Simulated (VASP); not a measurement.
Here is a VASP 6.6.1 calculation.

Contents of INCAR:

```
SYSTEM = ZnO
ALGO = Normal ; EDIFF = 1E-6
ENCUT = 600 ; GGA = CA
GGA_COMPAT = .FALSE. ; ISIF = 2
ISMEAR = 0 ; LASPH = .TRUE.
LCHARG = .FALSE. ; LREAL = .FALSE.
LWAVE = .FALSE. ; NBANDS = 46
NELM = 120 ; PREC = Accurate
SIGMA = 0.02
```

KPOINTS

```
k-points
0
G
  10 6 6
  0 0 0
```

The input POSCAR:

```
ZnO
1.0
    3.1216633697      0.0000000000      0.0000000000
    0.0000000000      5.0843394294      0.0000000000
    0.0000000000      0.0000000000      5.6322041103
Zn O
4 4
Direct
    0.0000000000      0.0020407143      0.3357325336
    0.5000000000      0.0020407143      0.8357325336
    0.5000000000      0.5020407143      0.1642674664
    0.0000000000      0.5020407143      0.6642674664
    0.0000000000      0.6199592857      0.3378278145
    0.5000000000      0.6199592857      0.8378278145
    0.5000000000      0.1199592857      0.1621721855
    0.0000000000      0.1199592857      0.6621721855
```

Potentials or basis: VASP PAW LDA potentials, release 64 (Zn, O).

The run is started by

```sh
$ cat potpaw_LDA.64/Zn/POTCAR potpaw_LDA.64/O/POTCAR > POTCAR
$ mpirun -np 1 vasp_std > vasp.out
```

Problem. Estimate the band gap on the k mesh.

Solution. 0.80 eV.

Problem. What does it give for the pressure?

Solution. 3.3 GPa.

Forces in eV/Å, atoms in the order of the input:
```
Zn   0.000  0.002  0.004
Zn   0.000  0.002  0.004
Zn   0.000  0.002 -0.004
Zn   0.000  0.002 -0.004
O    0.000 -0.002  0.003
O    0.000 -0.002  0.003
O    0.000 -0.002 -0.003
O    0.000 -0.002 -0.003
```

Caveat: the cell stands under pressure; semilocal functionals underestimate gaps, and a narrow one can read as zero.

The LDA single point behind this (8 atoms in its input) took 12 min of wall time on one MPI rank of virtual AMD Turin. The host was shared with other jobs.
